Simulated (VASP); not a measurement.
# Ba (Pm-3m) in VASP: a series of runs

The runs below take Ba through single point, with PBE.

Everything below comes from runs of VASP 6.6.1. Logs are shortened: lines on timing, memory, paths and dates and some standing lists are left out, and cuts for length are marked.

### Step 1. The cell of the first run

Symmetry: Pm-3m, No. 221, cubic system. Conventional cell: a = 3.950 Å, b = 3.950 Å, c = 3.950 Å, α = 90.00°, β = 90.00°, γ = 90.00°. Ba (site symmetry m-3m) has 6 Ba at 3.95 Å within 5.2 Å.

This isn't the form of Ba at room conditions, which is bcc.

### Step 2. Single point, PBE

The input, INCAR:

```
SYSTEM = Ba
PREC = Accurate ; ENCUT = 520
EDIFF = 1E-7 ; ISMEAR = -1
SIGMA = 0.05 ; LREAL = .False.
LASPH = .True. ; NELM = 100
ALGO = Normal ; ISIF = 2
LWAVE = .False. ; LCHARG = .False.
GGA = PE ; NBANDS = 11
```

The input, KPOINTS:

```
regular mesh
0
Gamma
  13 13 13
  0 0 0
```

The input, POSCAR:

```
Ba
1.0
    3.9499975757      0.0000000000      0.0000000000
    0.0000000000      3.9499975757      0.0000000000
    0.0000000000      0.0000000000      3.9499975757
Ba
1
Direct
    0.0000000000      0.0000000000      0.0000000000
```

Potentials or basis: VASP PAW PBE potentials, release 64 (Ba_sv).

The run is started by

```bash
> cat potpaw_PBE.64/Ba_sv/POTCAR > POTCAR
> mpirun -np 1 vasp_std > vasp.out
```

OUTCAR:

```text
SYSTEM = Ba
   PREC = Accurate
   ENCUT = 520
   EDIFF = 1E-7
   ISMEAR = -1
   LREAL = .False.
   LASPH = .True.
   NELM = 100
   ISIF = 2
   GGA = PE

 ion  position               nearest neighbor table
   1  0.000  0.000  0.000-

  LATTYP: Found a simple cubic cell.
 ALAT       =     3.9499975757

  Lattice vectors:

 A1 = (   3.9499975757,   0.0000000000,   0.0000000000)
 A2 = (   0.0000000000,   3.9499975757,   0.0000000000)
 A3 = (   0.0000000000,   0.0000000000,   3.9499975757)

Analysis of symmetry for initial positions (statically):
=====================================================================
 Subroutine PRICEL returns:
 Original cell was already a primitive cell.

 Routine SETGRP: Setting up the symmetry group for a
 simple cubic supercell.

 Subroutine GETGRP returns: Found 48 space group operations
 (whereof 48 operations were pure point group operations)
 out of a pool of 48 trial point group operations.

The static configuration has the point symmetry O_h .

Analysis of symmetry for dynamics (positions and initial velocities):
=====================================================================
 Subroutine PRICEL returns:
 Original cell was already a primitive cell.

 Routine SETGRP: Setting up the symmetry group for a
 simple cubic supercell.

 Subroutine GETGRP returns: Found 48 space group operations
 (whereof 48 operations were pure point group operations)
 out of a pool of 48 trial point group operations.

The dynamic configuration has the point symmetry O_h .

 Subroutine INISYM returns: Found 48 space group operations
 (whereof 48 operations are pure point group operations),
 and found     1 'primitive' translations

----------------------------------------------------------------------------------------

                                     Primitive cell

  volume of cell :      61.6298

  direct lattice vectors                    reciprocal lattice vectors
     3.949997576  0.000000000  0.000000000     0.253164712  0.000000000  0.000000000
     0.000000000  3.949997576  0.000000000     0.000000000  0.253164712  0.000000000
     0.000000000  0.000000000  3.949997576     0.000000000  0.000000000  0.253164712

  length of vectors
     3.949997576  3.949997576  3.949997576     0.253164712  0.253164712  0.253164712

  position of ions in fractional coordinates (direct lattice)
     0.000000000  0.000000000  0.000000000

  ion indices of the primitive-cell ions
   primitive index   ion index
                 1           1

----------------------------------------------------------------------------------------

 KPOINTS: regular mesh

Automatic generation of k-mesh.
 Grid dimensions read from file:
 generate k-points for:   13   13   13

 Generating k-lattice:

  Cartesian coordinates                     Fractional coordinates (reciprocal lattice)
     0.019474209  0.000000000  0.000000000     0.076923077  0.000000000  0.000000000
     0.000000000  0.019474209  0.000000000     0.000000000  0.076923077  0.000000000
     0.000000000  0.000000000  0.019474209     0.000000000  0.000000000  0.076923077

  Length of vectors
     0.019474209  0.019474209  0.019474209

  Shift w.r.t. Gamma in fractional coordinates (k-lattice)
     0.000000000  0.000000000  0.000000000

 Subroutine IBZKPT returns following result:
 ===========================================

 Found     84 irreducible k-points:

 Following reciprocal coordinates:
            Coordinates               Weight
  0.000000  0.000000  0.000000      1.000000
  0.076923  0.000000  0.000000      6.000000
  0.153846  0.000000  0.000000      6.000000
  0.230769  0.000000  0.000000      6.000000
  0.307692  0.000000  0.000000      6.000000
  0.384615  0.000000  0.000000      6.000000
[... 16 lines left out ...]
  0.307692  0.307692  0.000000     12.000000
  0.384615  0.307692  0.000000     24.000000
 [... further k-points ...]
   k-points           NKPTS =     84   k-points in BZ     NKDIM =     84   number of bands    NBANDS=     11
   number of dos      NEDOS =    301   number of ions     NIONS =      1
   total plane-waves  NPLWV =  27000
   dimension x,y,z NGX =    30 NGY =   30 NGZ =   30
   dimension x,y,z NGXF=    60 NGYF=   60 NGZF=   60
   ions per type =               1
   NGX,Y,Z   is equivalent  to a cutoff of  12.63, 12.63, 12.63 a.u.
   NGXF,Y,Z  is equivalent  to a cutoff of  25.25, 25.25, 25.25 a.u.
 SYSTEM =  Ba
   PREC   = accura    normal or accurate (medium, high low for compatibility)
   ISTART =      0    job   : 0-new  1-cont  2-samecut
   ICHARG =      2    charge: 1-file 2-atom 10-const
   ISPIN  =      1    spin polarized calculation?
   LNONCOLLINEAR =      F non collinear calculations
   LSORBIT =      F    spin-orbit coupling
   LASPH  =      T    aspherical Exc in radial PAW
   ENCUT  =  520.0 eV  38.22 Ry    6.18 a.u.   7.34  7.34  7.34*2*pi/ulx,y,z
   NELM   =    100;   NELMIN=  2; NELMDL= -5     # of ELM steps
   EDIFF  = 0.1E-06   stopping-criterion for ELM
   LREAL  =      F    real-space projection
   EDIFFG = 0.1E-05   stopping-criterion for IOM
   NSW    =      0    number of steps for IOM
   IBRION =     -1    ionic relax: 0-MD 1-quasi-New 2-CG
   NFREE  =      0    steps in history (QN), initial steepest desc. (CG)
   ISIF   =      2    stress and relaxation
   ISYM   =      2    0-nonsym 1-usesym 2-fastsym
   POTIM  = 0.5000    time-step for ionic-motion
   TEBEG  =    0.0;   TEEND  =   0.0 temperature during run
   PSTRESS=    0.0 pullay stress
   NELECT =      10.0000    total number of electrons
   NUPDOWN=      -1.0000    fix difference up-down
   EMIN   =  10.00;   EMAX   =-10.00  energy-range for DOS
   EFERMI =   0.00;   METHOD = LEGACY
   ISMEAR =    -1;   SIGMA  =   0.05  broadening in eV -4-tet -1-fermi 0-gaus
   EFERMI_NEDOS =   21; number of points for ismear=-14 and -15
   IALGO  =     38    algorithm
   IMIX   =      4    mixing-type and parameters
     AMIX     =   0.40;   BMIX     =  1.00
     AMIX_MAG =   1.60;   BMIX_MAG =  1.00
  volume/ion in A,a.u.               =      61.63       415.90
  Fermi-wavevector in a.u.,A,eV,Ry     =   0.892918  1.687369 10.847948  0.797302
  Thomas-Fermi vector in A             =   2.014928
   LORBIT       =      0    0 simple, 1 ext, 2 COOP (PROOUT), +10 PAW based schemes
   GGA     = PE    functional components
   LHFCALC =     F    Hartree Fock is set to
   AEXX    =    0.0000 exact exchange contribution
   IVDW    =     0    specifies the selected vdW correction
   LEPSILON=     F    determine dielectric tensor
   LRPA    =     F    only Hartree local field effects (RPA)
 non-spin polarized calculation
  energy-cutoff  :      520.00
  volume of cell :       61.63
 maximum number of plane-waves:      1691
 NGX is ok and might be reduce to    30
   NGX = 15   NGY = 15   NGZ = 15

 number of electron      10.0000000 magnetization

 number of electron       9.9999999 magnetization

 Free energy of the ion-electron system (eV)
  ---------------------------------------------------
  ext. energy  EPLUGINS =         0.00000000
  ---------------------------------------------------
  free energy    TOTEN  =        -1.60153057 eV

  energy without entropy =       -1.59681237  energy(sigma->0) =       -1.59917147

 E-fermi :   1.6428     XC(G=0):  -7.4634

 val. band max:        1.5865530143   @ k =   0.4615   0.4615   0.4615
 cond. band min:       1.6518327114   @ k =   0.4615   0.4615   0.4615
 fundamental gap:      0.0652796971
 Fermi energy:         1.6427897324

 k-point     1 :       0.0000    0.0000    0.0000
  band No.  band energies     occupation
      1     -27.5175      2.00000
      2     -12.3530      2.00000
      3     -12.3530      2.00000
      4     -12.3530      2.00000
      5      -0.9299      2.00000
      6       1.6921      0.54315
      7       1.6921      0.54315
      8       6.5020      0.00000
      9       6.5020      0.00000
     10       6.5020      0.00000
     11       9.2428      0.00000

 k-point     2 :       0.0769    0.0000    0.0000
  band No.  band energies     occupation
      1     -27.5142      2.00000
      2     -12.3974      2.00000
      3     -12.3492      2.00000
      4     -12.3492      2.00000
      5      -0.8403      2.00000
      6       1.7199      0.35237
      7       1.7841      0.11191
      8       6.2643      0.00000
      9       6.2643      0.00000
     10       6.5160      0.00000
     11       8.8286      0.00000

 k-point     3 :       0.1538    0.0000    0.0000
  band No.  band energies     occupation
      1     -27.5049      2.00000
      2     -12.5176      2.00000
      3     -12.3388      2.00000
      4     -12.3388      2.00000
      5      -0.5919      2.00000
      6       1.7995      0.08349
      7       2.0404      0.00070
      8       5.7559      0.00000
      9       5.7559      0.00000
     10       6.5551      0.00000
     11       8.0779      0.00000

 k-point     4 :       0.2308    0.0000    0.0000
  band No.  band energies     occupation
      1     -27.4918      2.00000
      2     -12.6806      2.00000
      3     -12.3240      2.00000
      4     -12.3240      2.00000
      5      -0.2331      2.00000
      6       1.9186      0.00801
      7       2.3799      0.00000
      8       5.2214      0.00000
      9       5.2214      0.00000
     10       6.6116      0.00000
     11       7.4669      0.00000
[... 239 lines left out ...]
 k-point    22 :       0.4615    0.2308    0.0000
  band No.  band energies     occupation
      1     -27.4344      2.00000
      2     -13.0061      2.00000
      3     -12.5970      2.00000
      4     -12.2602      2.00000
      5       1.4110      1.98077
      6       1.7504      0.20836
      7       3.1641      0.00000
      8       4.4843      0.00000
      9       4.5651      0.00000
     10       5.6646      0.00000
     11       8.2019      0.00000

 k-point    23 :       0.3077    0.3077    0.0000
  band No.  band energies     occupation
      1     -27.4388      2.00000
      2     -12.7933      2.00000
      3     -12.7734      2.00000
      4     -12.2652      2.00000
      5       0.9839      2.00000
      6       2.0277      0.00091
      7       3.7396      0.00000
      8       3.9994      0.00000
      9       4.9565      0.00000
     10       5.2080      0.00000
     11       8.0267      0.00000

 k-point    24 :       0.3846    0.3077    0.0000
  band No.  band energies     occupation
      1     -27.4273      2.00000
      2     -12.9115      2.00000
      3     -12.7645      2.00000
      4     -12.2525      2.00000
      5       1.0974      1.99996
      6       1.9514      0.00417
      7       3.8575      0.00000
      8       4.4375      0.00000
      9       4.7503      0.00000
     10       5.1962      0.00000
     11       7.9400      0.00000

 [... further k-points ...]
[... 5 lines left out ...]
  --------------------------------------------------------------------------------------
  -------------------------------------------------------------------------------------
  Total        0.0440861      0.0440861      0.0440861     -0.0000000      0.0000000     -0.0000000
  in kB        1.1460981      1.1460981      1.1460981     -0.0000000      0.0000000     -0.0000000
  external PRESSURE =       1.1460981 kB  Pullay stress =       0.0000000 kB

 VOLUME and BASIS-vectors are now :
 -----------------------------------------------------------------------------
  energy-cutoff  :      520.00
  volume of cell :       61.63
      direct lattice vectors                 reciprocal lattice vectors
     3.949997576  0.000000000  0.000000000     0.253164712  0.000000000  0.000000000
     0.000000000  3.949997576  0.000000000     0.000000000  0.253164712  0.000000000
     0.000000000  0.000000000  3.949997576     0.000000000  0.000000000  0.253164712

 POSITION                                       TOTAL-FORCE (eV/Angst)
 -----------------------------------------------------------------------------------
      0.00000      0.00000      0.00000         0.000000      0.000000      0.000000
 -----------------------------------------------------------------------------------
    total drift:                                0.000000      0.000000     -0.000000

  FREE ENERGIE OF THE ION-ELECTRON SYSTEM (eV)
  ---------------------------------------------------
  free  energy   TOTEN  =        -1.6015305667 eV

  energy  without entropy=       -1.5968123682  energy(sigma->0) =       -1.59917147
```

Wall time 79 s (1 thread of Intel Xeon 8259CL, shared host); peak memory 0.2 GiB.

Results:

```yaml
Free_energy: -1.6015 eV
Pressure: 0.1 GPa
```

Levels at points of the mesh, in eV from the Fermi level:
```
           k point  band 2  band 3  band 4  band 5  band 6  band 7  band 8  band 9
(0.00, 0.00, 0.00)  -14.00  -14.00  -14.00   -2.57    0.05    0.05    4.86    4.86
```

Caveat: spin-orbit coupling is left out, which moves the levels of the heavy elements.

### Step 3. Single point, PBE (63.17 Å³/atom)

This run uses another cell than the first one, of 63.17 Å³/atom.

The input, INCAR:

```
SYSTEM = Ba
ALGO = Normal
EDIFF = 1E-7
ENCUT = 520
GGA = PE
ISIF = 2
ISMEAR = -1
LASPH = .TRUE.
LCHARG = .FALSE.
LREAL = .FALSE.
LWAVE = .FALSE.
NBANDS = 11
NELM = 80
PREC = Accurate
SIGMA = 0.05
```

The input, KPOINTS:

```
k-points
0
G
  13 13 13
  0 0 0
```

The input, POSCAR:

```
Ba
1.0
    3.9826436643      0.0000000000      0.0000000000
    0.0000000000      3.9826436643      0.0000000000
    0.0000000000      0.0000000000      3.9826436643
Ba
1
Direct
    0.0000000000      0.0000000000      0.0000000000
```

Potentials or basis: VASP PAW PBE potentials, release 64 (Ba_sv).

The run is started by

```bash
> cat potpaw_PBE.64/Ba_sv/POTCAR > POTCAR
> mpirun -np 1 vasp_std > vasp.out
```

Run time: 73 s. Hardware: 1 thread of Intel Xeon 8259CL, shared host; peak memory 0.2 GiB.

Results (log left out):

```
Free energy : -1.6017 eV
Pressure    : -0.1 GPa
```

Levels at points of the mesh, in eV from the Fermi level:
```tsv
k point	band 2	band 3	band 4	band 5	band 6	band 7	band 8	band 9
(0.00, 0.00, 0.00)	-14.05	-14.05	-14.05	-2.57	0.06	0.06	4.74	4.74
```

Caveat: spin-orbit coupling is left out, which moves the levels of the heavy elements.

[end of part 1 of 2]
